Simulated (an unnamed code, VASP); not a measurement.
# W in VASP and in the unnamed code

Contents of POSCAR:

```
W
1.0
    2.8366129994      0.0000000000      0.0000000000
   -1.4183064997      2.4565789182      0.0000000000
    0.0000000000      0.0000000000     10.0867623661
W
4
Direct
    1.0000000000      0.0000000000      1.0000000000
    0.0000000000      1.0000000000      0.5000000000
    0.3333333333      0.6666666667      0.2500000000
    0.6666666667      0.3333333333      0.7500000000
```

File INCAR.step1:

```
  ALGO = Normal
  EDIFF = 1E-4
  ENCUT = 520
  GGA = PE
  ISMEAR = -1
  LASPH = True
  LCHARG = False
  LREAL = False
  LWAVE = True
  NBANDS = 36
  NELM = 60
  PREC = Accurate
  SIGMA = 0.1
```

The input INCAR.step2:

```
  ALGO = Normal
  EDIFF = 1E-7
  ENCUT = 520
  ISIF = 2
  ISMEAR = -1
  ISTART = 1
  LASPH = True
  LCHARG = False
  LMIXTAU = True
  LREAL = False
  LWAVE = False
  METAGGA = R2SCAN
  NBANDS = 36
  NELM = 60
  PREC = Accurate
  SIGMA = 0.1
```

KPOINTS

```
k-points
0
Gamma
  15 15 4
```

Input for the unnamed code:

```yaml
crystal:
  lattice:
    - [2.8366129994, 0.0, 0.0]
    - [-1.4183064997, 2.4565789182, 0.0]
    - [0.0, 0.0, 10.0867623661]
  atoms:
    - { symbol: W, position: [1.0, 0.0, 1.0] }
    - { symbol: W, position: [0.0, 1.0, 0.5] }
    - { symbol: W, position: [0.3333333333, 0.6666666667, 0.25] }
    - { symbol: W, position: [0.6666666667, 0.3333333333, 0.75] }
hamiltonian:
  xc: r2scan
  pseudopotentials:
    kind: paw
    paw:
      W: "pseudopotentials/W.paw"
basis:
  ecutwfc: 500
  fft_grid_basis: typed
kpoints:
  mp_grid: { grid: [15, 15, 4], shift: [0, 0, 0] }
magnetization:
  spin_polarized: false
scf:
  occupations: { method: fermi_dirac, width: 0.1 }
  lower_state_search: "off"
output:
  stress: true
  write_density: true
  write_potential: true
  elf: true
  volumetric_format: npy
```

Alike in both runs: task single point; functional r2SCAN; k mesh 15 × 15 × 4; occupations fermi-dirac, width 0.1 eV; no spin polarisation.

|  | VASP | unnamed code |
| --- | --- | --- |
| version | VASP 6.6.1 | unnamed code |
| potentials or method | VASP PAW PBE potentials, release 64 (W_sv) | plane waves (500 eV) with PAW, scalar-relativistic |
| plane-wave cutoff (eV) | 520 | 500 |
| valence electrons in the cell | 56 | 56 |

The unnamed code gave:

| Item | Value |
| --- | --- |
| pressure (GPa) | -19.6 |
| traceless stress, the component that is largest in VASP (GPa) | 2.27 |

**Question.** Estimate VASP's values.

**Answer.** Pressure (GPa): -18.8; traceless stress, the component that is largest in VASP (GPa): 2.30.

VASP's potentials were made for PBE, not for r2SCAN.

Neither program's run includes spin-orbit coupling.

Cost of the runs:

- unnamed code: 30 s of wall time on 1 thread of an Intel Xeon Platinum 8259CL (Skylake/Cascade Lake), started by `dft run input.yaml --threads 1 --pin off --max-ram 3584MiB --backend cpu --events-out ev --progress --plain --runs-dir out`.

Each time is that of a single run on a shared host, so it is rough. A time includes anything else that the run computed. The unnamed code was a development build.
